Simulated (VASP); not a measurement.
# K32Cl31 (a cell with a defect) in VASP: single point with PBEsol

Aim: the single point of K32Cl31 (a cell with a defect) with PBEsol.

All numbers are computed with VASP 6.6.1; they aren't measurements. Logs are shortened: lines on timing, memory, paths and dates and some standing lists are left out, and cuts for length are marked.

## Step 1: The cell of the first run

The cell holds a defect, 63 atoms: a = 12.487 Å, b = 12.487 Å, c = 12.487 Å, α = 90.00°, β = 90.00°, γ = 90.00°.

## Step 2: Single point, PBEsol

INCAR reads:

```
SYSTEM = K32Cl31
  PREC = Accurate
  ENCUT = 400
  EDIFF = 1E-6
  ISMEAR = -1
  SIGMA = 0.05
  LREAL = Auto
  LASPH = .TRUE.
  NELM = 120
  ALGO = Normal
  ISIF = 2
  LWAVE = .FALSE.
  LCHARG = .TRUE.
  GGA = PS
  LELF = .TRUE.
  LVHAR = .TRUE.
  NELECT = 504.0
  ISYM = -1
  NBANDS = 290
  GGA_COMPAT = .FALSE.
```

KPOINTS reads:

```
explicit points
1
Reciprocal
  0.25000000   0.25000000   0.25000000 1
```

POSCAR reads:

```
K32Cl31
1.0
   12.4872680000      0.0000000000      0.0000000000
    0.0000000000     12.4872680000      0.0000000000
    0.0000000000      0.0000000000     12.4872680000
Cl K
31 32
Direct
    0.2500450000      0.0003360000      0.9998780000
    0.2500810000      0.0002630000      0.4998870000
    0.2499270000      0.5003120000      0.9999150000
    0.7500740000      0.0002950000      0.9999470000
    0.7500550000      0.0003290000      0.4999730000
    0.7499900000      0.5003450000      0.0000430000
    0.7500590000      0.5003220000      0.5000110000
    0.0011080000      0.2515130000      0.9999990000
    0.0048890000      0.2552000000      0.5000100000
    0.0011210000      0.7493470000      0.9999270000
    0.0047510000      0.7457570000      0.4999540000
    0.4989780000      0.2514180000      0.9999770000
    0.4953550000      0.2550840000      0.4999670000
    0.4989420000      0.7492580000      0.9999450000
    0.4953590000      0.7455720000      0.4999300000
    0.0011070000      0.0004250000      0.2510140000
    0.0011370000      0.0003880000      0.7488800000
    0.0048060000      0.5004310000      0.2547970000
    0.0047460000      0.5003950000      0.7452700000
    0.4989930000      0.0003250000      0.2510330000
    0.4989740000      0.0002930000      0.7488780000
    0.4952930000      0.5003340000      0.2547600000
    0.4953040000      0.5002710000      0.7452800000
    0.2500830000      0.2550610000      0.2546770000
    0.2501060000      0.2549800000      0.7452020000
    0.2500570000      0.7456010000      0.2545930000
    0.2500730000      0.7454990000      0.7450860000
    0.7500620000      0.2514070000      0.2510500000
    0.7500730000      0.2513470000      0.7489150000
    0.7500880000      0.7492520000      0.2510510000
    0.7500380000      0.7492160000      0.7489250000
    0.9992180000      0.0004010000      0.9999850000
    0.9982020000      0.0003370000      0.4999400000
    0.9980660000      0.5004040000      0.9999860000
    0.9851180000      0.5004520000      0.5000280000
    0.5008360000      0.0003120000      0.9999320000
    0.5019640000      0.0003100000      0.4999600000
    0.5018990000      0.5003490000      0.9999540000
    0.5149940000      0.5003110000      0.4999960000
    0.2500310000      0.2484260000      0.9998970000
    0.2501320000      0.2353380000      0.4999350000
    0.2500050000      0.7522210000      0.9998900000
    0.2500620000      0.7651920000      0.4998750000
    0.7500220000      0.2494850000      0.0000450000
    0.7501250000      0.2484250000      0.4999640000
    0.7500030000      0.7511490000      0.9999790000
    0.7500560000      0.7522120000      0.5000050000
    0.2500630000      0.0003360000      0.2479900000
    0.2500540000      0.0002940000      0.7518010000
    0.2500250000      0.5003120000      0.2349760000
    0.2500170000      0.5002340000      0.7648570000
    0.7500590000      0.0003030000      0.2492320000
    0.7500830000      0.0003050000      0.7507700000
    0.7500100000      0.5003380000      0.2481270000
    0.7500290000      0.5002650000      0.7519410000
    0.9991790000      0.2495230000      0.2490910000
    0.9991510000      0.2494330000      0.7508750000
    0.9991380000      0.7512940000      0.2490430000
    0.9991450000      0.7512870000      0.7508760000
    0.5009690000      0.2494450000      0.2490540000
    0.5010060000      0.2493760000      0.7508840000
    0.5009470000      0.7512440000      0.2490680000
    0.5009480000      0.7511950000      0.7508370000
```

Potentials or basis: VASP PAW PBE potentials, release 64 (Cl, K_sv).

Run with:

```sh
cat potpaw_PBE.64/Cl/POTCAR potpaw_PBE.64/K_sv/POTCAR > POTCAR
mpirun -np 1 vasp_std > vasp.out
```

OUTCAR:

```text
SYSTEM = K32Cl31
   PREC = Accurate
   ENCUT = 400
   EDIFF = 1E-6
   ISMEAR = -1
   LREAL = Auto
   LASPH = .TRUE.
   NELM = 120
   ISIF = 2
   GGA = PS
   NELECT = 504.0
   ISYM = -1

 ion  position               nearest neighbor table
   1  0.250  0.000  1.000-  49 3.10  40 3.10  48 3.10  42 3.10  36 3.13  32 3.13
   2  0.250  0.000  0.500-  43 2.94  41 2.94  33 3.15  37 3.15  48 3.15  49 3.15
   3  0.250  0.500  1.000-  51 2.94  50 2.94  34 3.15  40 3.15  42 3.15  38 3.15
   4  0.750  0.000  1.000-  32 3.11  46 3.11  53 3.11  44 3.11  36 3.11  52 3.11
   5  0.750  0.000  0.500-  37 3.10  45 3.10  47 3.10  33 3.10  52 3.13  53 3.13
   6  0.750  0.500  0.000-  34 3.10  54 3.10  38 3.10  55 3.10  46 3.13  44 3.13
[... 26 lines left out ...]
  33  0.998  0.000  0.500-   5 3.10  16 3.11  17 3.11   2 3.15  11 3.18   9 3.18
  34  0.998  0.500  1.000-   6 3.10   8 3.11  10 3.11   3 3.15  19 3.18  18 3.18
  35  0.985  0.500  0.500-   7 2.94  18 3.07  19 3.07   9 3.07  11 3.07
  36  0.501  0.000  1.000-   4 3.11   1 3.13  21 3.14  14 3.14  20 3.14  12 3.14
  37  0.502  0.000  0.500-   5 3.10  21 3.11  20 3.11   2 3.15  15 3.18  13 3.18
  38  0.502  0.500  1.000-   6 3.10  14 3.11  12 3.11   3 3.15  23 3.18  22 3.18
  39  0.515  0.500  0.500-   7 2.94  13 3.07  22 3.07  15 3.07  23 3.07
  40  0.250  0.248  1.000-   1 3.10   8 3.11  12 3.11   3 3.15  25 3.18  24 3.18
  41  0.250  0.235  0.500-   2 2.94  13 3.07   9 3.07  24 3.07  25 3.07
  42  0.250  0.752  1.000-   1 3.10  10 3.11  14 3.11   3 3.15  26 3.18  27 3.18
  43  0.250  0.765  0.500-   2 2.94  27 3.07  26 3.07  11 3.07  15 3.07
  44  0.750  0.249  0.000-   4 3.11   6 3.13  28 3.13  12 3.13   8 3.14  29 3.14
  45  0.750  0.248  0.500-   5 3.10  28 3.11  29 3.11   7 3.15   9 3.18  13 3.18
  46  0.750  0.751  1.000-   4 3.11   6 3.13  31 3.14  14 3.14  30 3.14  10 3.14
  47  0.750  0.752  0.500-   5 3.10  31 3.11  30 3.11   7 3.15  11 3.18  15 3.18
  48  0.250  0.000  0.248-   1 3.10  20 3.11  16 3.11   2 3.15  24 3.18  26 3.18
  49  0.250  0.000  0.752-   1 3.10  17 3.11  21 3.11   2 3.15  25 3.18  27 3.18
  50  0.250  0.500  0.235-   3 2.94  18 3.07  24 3.07  22 3.07  26 3.07
  51  0.250  0.500  0.765-   3 2.94  25 3.07  19 3.07  27 3.07  23 3.07
  52  0.750  0.000  0.249-   4 3.11   5 3.13  16 3.13  30 3.14  20 3.14  28 3.14
  53  0.750  0.000  0.751-   4 3.11   5 3.13  29 3.13  17 3.14  31 3.14  21 3.14
  54  0.750  0.500  0.248-   6 3.10  30 3.11  28 3.11   7 3.15  22 3.18  18 3.18
  55  0.750  0.500  0.752-   6 3.10  29 3.11  31 3.11   7 3.15  19 3.18  23 3.18
  56  0.999  0.250  0.249-   8 3.11  16 3.11  28 3.11  24 3.13  18 3.13   9 3.13
  57  0.999  0.249  0.751-  17 3.11  29 3.11   8 3.11   9 3.13  25 3.14  19 3.14
  58  0.999  0.751  0.249-  30 3.11  10 3.11  16 3.11  18 3.13  11 3.13  26 3.13
  59  0.999  0.751  0.751-  10 3.11  17 3.11  31 3.11  19 3.13  11 3.13  27 3.14
  60  0.501  0.249  0.249-  12 3.11  28 3.11  20 3.11  24 3.13  22 3.13  13 3.13
  61  0.501  0.249  0.751-  29 3.11  21 3.11  12 3.11  23 3.13  25 3.13  13 3.13
  62  0.501  0.751  0.249-  20 3.11  14 3.11  30 3.11  15 3.13  26 3.13  22 3.13
  63  0.501  0.751  0.751-  31 3.11  21 3.11  14 3.11  27 3.13  15 3.13  23 3.13

IMPORTANT INFORMATION: All symmetrisations will be switched off!
NOSYMM: (Re-)initialisation of all symmetry stuff for point group C_1.

----------------------------------------------------------------------------------------

                                     Primitive cell

  volume of cell :    1947.1630

  direct lattice vectors                    reciprocal lattice vectors
    12.487268000  0.000000000  0.000000000     0.080081568  0.000000000  0.000000000
     0.000000000 12.487268000  0.000000000     0.000000000  0.080081568  0.000000000
     0.000000000  0.000000000 12.487268000     0.000000000  0.000000000  0.080081568

  length of vectors
    12.487268000 12.487268000 12.487268000     0.080081568  0.080081568  0.080081568

  position of ions in fractional coordinates (direct lattice)
     0.250045000  0.000336000  0.999878000
     0.250081000  0.000263000  0.499887000
     0.249927000  0.500312000  0.999915000
     0.750074000  0.000295000  0.999947000
     0.750055000  0.000329000  0.499973000
     0.749990000  0.500345000  0.000043000
[... 55 lines left out ...]
     0.500947000  0.751244000  0.249068000
     0.500948000  0.751195000  0.750837000

  ion indices of the primitive-cell ions
   primitive index   ion index
                 1           1
                 2           2
                 3           3
                 4           4
                 5           5
                 6           6
[... 55 lines left out ...]
                62          62
                63          63

----------------------------------------------------------------------------------------

 KPOINTS: explicit points

Read explicit list of k-points.

 Found      1 k-points:

 Following reciprocal coordinates:
            Coordinates               Weight
  0.250000  0.250000  0.250000      1.000000
   k-points           NKPTS =      1   k-points in BZ     NKDIM =      1   number of bands    NBANDS=    290
   number of dos      NEDOS =    301   number of ions     NIONS =     63
   total plane-waves  NPLWV = 592704
   dimension x,y,z NGX =    84 NGY =   84 NGZ =   84
   dimension x,y,z NGXF=   168 NGYF=  168 NGZF=  168
   ions per type =              31  32
   NGX,Y,Z   is equivalent  to a cutoff of  11.18, 11.18, 11.18 a.u.
   NGXF,Y,Z  is equivalent  to a cutoff of  22.37, 22.37, 22.37 a.u.
 SYSTEM =  K32Cl31
   PREC   = accura    normal or accurate (medium, high low for compatibility)
   ISTART =      0    job   : 0-new  1-cont  2-samecut
   ICHARG =      2    charge: 1-file 2-atom 10-const
   ISPIN  =      1    spin polarized calculation?
   LNONCOLLINEAR =      F non collinear calculations
   LSORBIT =      F    spin-orbit coupling
   LASPH  =      T    aspherical Exc in radial PAW
   ENCUT  =  400.0 eV  29.40 Ry    5.42 a.u.  20.36 20.36 20.36*2*pi/ulx,y,z
   NELM   =    120;   NELMIN=  2; NELMDL= -5     # of ELM steps
   EDIFF  = 0.1E-05   stopping-criterion for ELM
   LREAL  =      T    real-space projection
   EDIFFG = 0.1E-04   stopping-criterion for IOM
   NSW    =      0    number of steps for IOM
   IBRION =     -1    ionic relax: 0-MD 1-quasi-New 2-CG
   NFREE  =      0    steps in history (QN), initial steepest desc. (CG)
   ISIF   =      2    stress and relaxation
   ISYM   =     -1    0-nonsym 1-usesym 2-fastsym
   POTIM  = 0.5000    time-step for ionic-motion
   TEBEG  =    0.0;   TEEND  =   0.0 temperature during run
   PSTRESS=    0.0 pullay stress
   NELECT =     504.0000    total number of electrons
   NUPDOWN=      -1.0000    fix difference up-down
   EMIN   =  10.00;   EMAX   =-10.00  energy-range for DOS
   EFERMI =   0.00;   METHOD = LEGACY
   ISMEAR =    -1;   SIGMA  =   0.05  broadening in eV -4-tet -1-fermi 0-gaus
   EFERMI_NEDOS =   21; number of points for ismear=-14 and -15
   IALGO  =     38    algorithm
   IMIX   =      4    mixing-type and parameters
     AMIX     =   0.40;   BMIX     =  1.00
     AMIX_MAG =   1.60;   BMIX_MAG =  1.00
  volume/ion in A,a.u.               =      30.91       208.57
  Fermi-wavevector in a.u.,A,eV,Ry     =   1.043320  1.971589 14.810171  1.088517
  Thomas-Fermi vector in A             =   2.178024
   LORBIT       =      0    0 simple, 1 ext, 2 COOP (PROOUT), +10 PAW based schemes
   GGA     = PS    functional components
   LHFCALC =     F    Hartree Fock is set to
   AEXX    =    0.0000 exact exchange contribution
   IVDW    =     0    specifies the selected vdW correction
   LEPSILON=     F    determine dielectric tensor
   LRPA    =     F    only Hartree local field effects (RPA)
 non-spin polarized calculation
  energy-cutoff  :      400.00
  volume of cell :     1947.16
 maximum number of plane-waves:     35343
 NGX is ok and might be reduce to    84

 number of electron     504.0000072 magnetization

 Free energy of the ion-electron system (eV)
  ---------------------------------------------------
  ext. energy  EPLUGINS =         0.00000000
  ---------------------------------------------------
  free energy    TOTEN  =      -220.88697803 eV

  energy without entropy =     -220.88697803  energy(sigma->0) =     -220.88697803

 E-fermi :  -0.5846     XC(G=0):  -7.7078

 val. band max:       -1.8746866491   @ k =   0.2500   0.2500   0.2500
 cond. band min:       3.0396686460   @ k =   0.2500   0.2500   0.2500
 fundamental gap:      4.9143552951
 Fermi energy:        -0.5846323566

 k-point     1 :       0.2500    0.2500    0.2500
  band No.  band energies     occupation
      1     -29.0940      2.00000
      2     -29.0922      2.00000
      3     -29.0920      2.00000
      4     -29.0918      2.00000
      5     -29.0910      2.00000
      6     -29.0908      2.00000
[... 256 lines left out ...]
    263       4.9465      0.00000
    264       5.1321      0.00000
 [bands above 264 left out]

------------------------ aborting loop because EDIFF is reached ----------------------------------------

  FORCE on cell =-STRESS in cart. coord.  units (eV):
  Direction    XX          YY          ZZ          XY          YZ          ZX
  --------------------------------------------------------------------------------------
  -------------------------------------------------------------------------------------
  Total       -2.6828059     -2.6800404     -2.6807527     -0.0228242     -0.0240375     -0.0221525
  in kB       -2.2074838     -2.2052084     -2.2057944     -0.0187804     -0.0197787     -0.0182276
  external PRESSURE =      -2.2061622 kB  Pullay stress =       0.0000000 kB

 VOLUME and BASIS-vectors are now :
 -----------------------------------------------------------------------------
  energy-cutoff  :      400.00
  volume of cell :     1947.16
      direct lattice vectors                 reciprocal lattice vectors
    12.487268000  0.000000000  0.000000000     0.080081568  0.000000000  0.000000000
     0.000000000 12.487268000  0.000000000     0.000000000  0.080081568  0.000000000
     0.000000000  0.000000000 12.487268000     0.000000000  0.000000000  0.080081568

 POSITION                                       TOTAL-FORCE (eV/Angst)
 -----------------------------------------------------------------------------------
      3.12238      0.00420     12.48574        -0.000215     -0.000090      0.000490
      3.12283      0.00328      6.24222         0.000018      0.000535      0.000155
      3.12091      6.24753     12.48621         0.001281      0.000464      0.000109
      9.36638      0.00368     12.48661        -0.000981      0.000865      0.000968
      9.36614      0.00411      6.24330         0.000644      0.000157      0.000307
      9.36533      6.24794      0.00054         0.000001     -0.000294     -0.000359
[... 55 lines left out ...]
      6.25546      9.38099      3.11018         0.000511      0.000000     -0.000700
      6.25547      9.38037      9.37590         0.000188      0.000285      0.000215
 -----------------------------------------------------------------------------------
    total drift:                               -0.000121     -0.003342      0.000580

  FREE ENERGIE OF THE ION-ELECTRON SYSTEM (eV)
  ---------------------------------------------------
  free  energy   TOTEN  =      -220.8869780253 eV

  energy  without entropy=     -220.8869780252  energy(sigma->0) =     -220.88697803
```

Run time: 19 min. Hardware: 1 thread of AMD EPYC 7R13 (Zen 3), shared host; peak memory 1.1 GiB.

What came out:

- Free energy: -220.8870 eV
- Largest force: 0.008 eV/Å

Forces in eV/Å, atoms in the order of the input:
```
Cl   0.000  0.000  0.000
Cl   0.000  0.001  0.000
Cl   0.001  0.000  0.000
Cl  -0.001  0.001  0.001
Cl   0.001  0.000  0.000
Cl   0.000  0.000  0.000
Cl   0.000  0.000  0.000
Cl  -0.001 -0.002  0.000
Cl  -0.001 -0.002 -0.001
Cl  -0.002  0.000  0.001
Cl   0.000 -0.001  0.000
Cl   0.000 -0.001  0.000
Cl   0.001 -0.001  0.000
Cl   0.001  0.001  0.000
Cl   0.000  0.001  0.000
Cl   0.000 -0.001 -0.001
Cl  -0.001 -0.001  0.001
Cl  -0.001 -0.001 -0.002
Cl   0.000 -0.001  0.001
Cl   0.001  0.000 -0.001
Cl   0.001  0.000  0.001
Cl   0.000  0.000 -0.002
Cl   0.001  0.000  0.000
Cl   0.000 -0.001 -0.001
Cl  -0.001  0.000  0.000
Cl   0.000  0.001  0.000
Cl  -0.001  0.001  0.002
Cl   0.000 -0.001  0.000
Cl   0.000  0.000  0.001
Cl  -0.001  0.001 -0.001
Cl   0.000  0.001  0.001
K    0.000  0.000 -0.001
K   -0.001  0.002  0.000
K    0.000  0.000  0.000
K    0.007  0.000  0.000
K    0.001  0.000  0.000
K    0.000  0.000  0.000
K    0.000  0.000  0.001
K   -0.007  0.000  0.000
K    0.000  0.000  0.001
K   -0.001  0.008  0.000
K    0.001  0.000  0.000
K    0.000 -0.007  0.000
K    0.001 -0.001 -0.001
K    0.000  0.000  0.000
K    0.001  0.000  0.000
K    0.000  0.000  0.000
K    0.000  0.000  0.000
K    0.000  0.000  0.000
K    0.000  0.000  0.007
K    0.000  0.000 -0.007
K    0.000  0.001 -0.002
K    0.000  0.000  0.001
K    0.001  0.000  0.000
K    0.000  0.001  0.000
K    0.000  0.000  0.000
K    0.000  0.001  0.000
K    0.000  0.001  0.000
K    0.000  0.000  0.000
K    0.000  0.000  0.000
K    0.000  0.000  0.000
K    0.001  0.000 -0.001
K    0.000  0.000  0.000
```

Caveat: the cell carries a net charge on a neutralising background, which shifts energy and pressure; the cell is charged against a uniform background, so pressure and absolute levels hang on convention; the PAW data sets were made with another functional, which shifts forces and pressure a little.
